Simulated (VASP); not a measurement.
A run of VASP 6.6.1 is set up as follows.

INCAR

```
PREC = Accurate
ENCUT = 500
EDIFF = 1E-6
ISMEAR = -1
SIGMA = 0.1
LREAL = F
LASPH = T
NELM = 120
ALGO = Normal
ISIF = 2
LWAVE = F
LCHARG = T
GGA = PE
LELF = T
LVHAR = T
NBANDS = 14
GGA_COMPAT = F
```

The input KPOINTS:

```
Automatic mesh
0
Gamma
  18 18 18
```

POSCAR

```
Rh
1.0
    0.0000000000      1.9159382415      1.9159382415
    1.9159382415      0.0000000000      1.9159382415
    1.9159382415      1.9159382415      0.0000000000
Rh
1
Direct
    0.0000000000      0.0000000000      0.0000000000
```

Potentials or basis: VASP PAW PBE potentials, release 64 (Rh_pv).

Launch:

```bash
$ cat potpaw_PBE.64/Rh_pv/POTCAR > POTCAR
$ mpirun -np 1 vasp_std > vasp.out
```

(1) Predict the band gap on the k mesh.

(2) What does it give for the pressure?

Results:

(1) zero (an odd number of electrons rules out a gap without spin polarisation).

(2) 0.1 GPa.

Time and hardware: the PBE single point behind this took 28 s (wall time) on one MPI rank of Intel Xeon 8481C. The host was shared, so the time is rough.
